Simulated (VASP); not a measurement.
Crystal: Cu.

```
Cu
1.0
     0.00000    1.80748    1.80748
     1.80748    0.00000    1.80748
     1.80748    1.80748    0.00000
Cu
1
Direct
  0.00000 0.00000 0.00000
```

| Property | Result |
| --- | --- |
| Program | VASP 6.6.1 |
| Task | relaxation of cell and atoms |
| Functional | PBEsol |
| Potentials or basis | VASP PAW PBE potentials, release 64 (Cu) |
| Cutoff | 600 eV |
| k mesh | 24 × 24 × 24 |
| Occupations | fermi-dirac, width 0.05 eV |
| Spin | no spin polarisation |

At the start: pressure -5.7 GPa; volume 11.81 Å³/atom.

Question: Where does the relaxation end?

Answer: Over 3 steps the energy falls by 8.2 meV/atom and the volume is 11.37 Å³/atom (-3.8 %); space group Fm-3m (No. 225, to 0.1 Å) before and after.

The path:
| step | energy change (eV) | largest force (eV/Å) | pressure (GPa) | volume (Å³) |
| --- | --- | --- | --- | --- |
| 1 | 0.0000 | 0.0000 | -5.70 | 11.81 |
| 2 | -0.0050 | 0.0000 | 4.02 | 11.11 |
| 3 | -0.0082 | 0.0000 | 0.00 | 11.37 |

Final structure:
```
CELL_PARAMETERS angstrom
0.00000 1.78457 1.78457
1.78457 0.00000 1.78457
1.78457 1.78457 0.00000
ATOMIC_POSITIONS crystal
Cu 0.00000 0.00000 0.00000
```

Caveat: the PAW data sets were made with another functional, which shifts forces and pressure a little.

Cost: the PBEsol cell relaxation behind this took 96 s (wall time) on one MPI rank of Intel Xeon 8481C. Launch command: `mpirun -np 1 vasp_std > vasp.out`. The host was shared with other jobs.
